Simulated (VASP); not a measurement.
Input of a VASP 6.6.1 run:

Contents of INCAR:

```
SYSTEM = InP
ALGO = Normal ; EDIFF = 1E-6
ENCUT = 500 ; GGA = PS
GGA_COMPAT = .FALSE. ; ISIF = 2
ISMEAR = 0 ; LASPH = .TRUE.
LCHARG = .TRUE. ; LELF = .TRUE.
LREAL = .FALSE. ; LVHAR = .TRUE.
LWAVE = .FALSE. ; NBANDS = 16
NELM = 120 ; PREC = Accurate
SIGMA = 0.01
```

File KPOINTS:

```
k-points
0
G
  10 10 10
  0 0 0
```

POSCAR

```
InP
1.0
    0.0000000000      2.9390738597      2.9390738597
    2.9390738597      0.0000000000      2.9390738597
    2.9390738597      2.9390738597      0.0000000000
In P
1 1
Direct
    0.0000000000      0.0000000000      0.0000000000
    0.2500000000      0.2500000000      0.2500000000
```

Potentials or basis: VASP PAW PBE potentials, release 64 (In_d, P).

Launch:

```bash
$ cat potpaw_PBE.64/In_d/POTCAR potpaw_PBE.64/P/POTCAR > POTCAR
$ mpirun -np 1 vasp_std > vasp.out
```

(1) Predict the band gap on the k mesh.

(2) Predict the pressure.

## Answers

(1) 0.57 eV.

(2) 0.0 GPa.

Caveat: semilocal functionals underestimate gaps, and a narrow one can read as zero; the PAW data sets were made with another functional, which shifts forces and pressure a little; spin-orbit coupling is left out, which moves the levels of the heavy elements.

Run time: the PBEsol single point behind this (2 atoms in its input) took 40 s of wall time on one MPI rank of Intel Xeon Platinum 8259CL (Skylake/Cascade Lake). The host was shared, so the time is rough.
